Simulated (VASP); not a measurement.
Here is a VASP 6.6.1 calculation.

Contents of INCAR:

```
SYSTEM = ZnBi3
ALGO = Normal ; EDIFF = 1E-7
ENCUT = 520 ; GGA = PE
ISIF = 2 ; ISMEAR = 0
LASPH = .True. ; LCHARG = .True.
LELF = .True. ; LREAL = .False.
LVHAR = .True. ; LWAVE = .False.
NBANDS = 36 ; NELM = 100
PREC = Accurate ; SIGMA = 0.1
```

The input KPOINTS:

```
k-points
0
Gamma
  12 12 12
  0 0 0
```

Contents of POSCAR:

```
ZnBi3
1.0
   -2.6734730930      2.6734730930      4.5619051600
    2.6734730930     -2.6734730930      4.5619051600
    2.6734730930      2.6734730930     -4.5619051600
Zn Bi
1 3
Direct
    0.0000000000      0.0000000000      0.0000000000
    0.7500000000      0.2500000000      0.5000000000
    0.2500000000      0.7500000000      0.5000000000
    0.5000000000      0.5000000000      0.0000000000
```

Potentials or basis: VASP PAW PBE potentials, release 64 (Zn, Bi_d).

Command:

```console
$ cat potpaw_PBE.64/Zn/POTCAR potpaw_PBE.64/Bi_d/POTCAR > POTCAR
$ mpirun -np 1 vasp_std > vasp.out
```

Question: Predict the pressure.

Answer: -4.3 GPa.

Question: What does it give for the band gap on the k mesh?

Answer: Zero (an odd number of electrons rules out a gap without spin polarisation).

Stress tensor (GPa, compression positive):
```
-4.48  0.00  0.00
 0.00 -4.48  0.00
 0.00  0.00 -4.06
```

Caveat: the cell differs from its parent crystal (strained); the cell stands under tension; spin-orbit coupling is left out, which moves the levels of the heavy elements.

Cost: the PBE single point behind this (4 atoms in its input) needed 8.2 min of wall time on one MPI rank of Intel Xeon 6975P-C (Granite Rapids). The host was shared, so the time is rough.
